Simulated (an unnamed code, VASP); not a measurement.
**Two plane-wave programs on YbH3**

```
CELL_PARAMETERS angstrom
0.00000 2.60497 2.60497
2.60497 0.00000 2.60497
2.60497 2.60497 0.00000
ATOMIC_POSITIONS crystal
Yb 0.00000 0.00000 0.00000
H 0.75000 0.75000 0.75000
H 0.25000 0.25000 0.25000
H 0.50000 0.50000 0.50000
```

Alike in both runs: task relaxation of cell and atoms; functional r2SCAN; dispersion rVV10; k mesh 8 × 8 × 8; no spin polarisation.

|  | VASP | unnamed code |
| --- | --- | --- |
| version | VASP 6.6.1 | unnamed code |
| potentials or method | VASP PAW PBE potentials, release 64 (Yb, H), cutoff 800 eV | plane waves, PAW |
| occupations | methfessel-paxton of order 1, width 0.15 eV | cold, width 0.15 eV |
| valence electrons in the cell | 27 | 27 |

```csv
,VASP,unnamed code,unnamed code less VASP
relaxed volume (Å³/atom),7.98,7.93,-0.050
relaxed length of the cell vector where the two differ most in proportion (Å),3.560,3.553,-0.0075
```

VASP's potentials were made for PBE, not for r2SCAN. The unnamed code's warnings: stress scf threshold loose.

Neither program's run includes spin-orbit coupling.
